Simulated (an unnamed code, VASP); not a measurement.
# One calculation of ZnCu4, two programs

```
Zn Cu
1.0
     2.51960    0.00000    0.00000
     0.00000    3.56325    0.00000
     0.00000    0.00000   21.03920
Zn Cu
1 4
Direct
  0.00000 0.00000 0.38421
  0.50000 0.50000 0.43849
  0.00000 0.00000 0.50000
  0.50000 0.50000 0.56151
  0.00000 0.00000 0.61579
```

Alike in both runs: task single point; functional PBEsol; k mesh 16 × 12 × 1; occupations fermi-dirac, width 0.1 eV; no spin polarisation.

|  | VASP | unnamed code |
| --- | --- | --- |
| version | VASP 6.6.1 | unnamed code |
| potentials or method | VASP PAW PBE potentials, release 64 (Zn, Cu), cutoff 520 eV | all-electron LAPW, scalar-relativistic |

```csv
,VASP,unnamed code,unnamed code less VASP
rms of the force components (eV/Å),0.163,0.151,-0.0118
```

VASP's potentials were made for PBE, not for PBEsol. Atom by atom the forces differ by 0.017 eV/Å (rms over components). The unnamed code ran all-electron here, and VASP with PAW potentials.

How long it took:

|  | VASP | unnamed code |
| --- | --- | --- |
| wall time | not given | 192 s |
| run on | 1 core | 2 threads |
| processor | Intel Xeon 6975P-C (Granite Rapids) | Intel Xeon Platinum 8488C (Sapphire Rapids) |
| launch command | `mpirun -np 1 vasp_std > vasp.out` | `dft run input.yaml --threads 2 --pin off --max-ram 4096MiB --backend cpu --events-out ev --progress --plain --runs-dir out` |

Each run was timed once on a shared host, so it is rough. A time includes anything else that the run computed. The unnamed code was a development build.
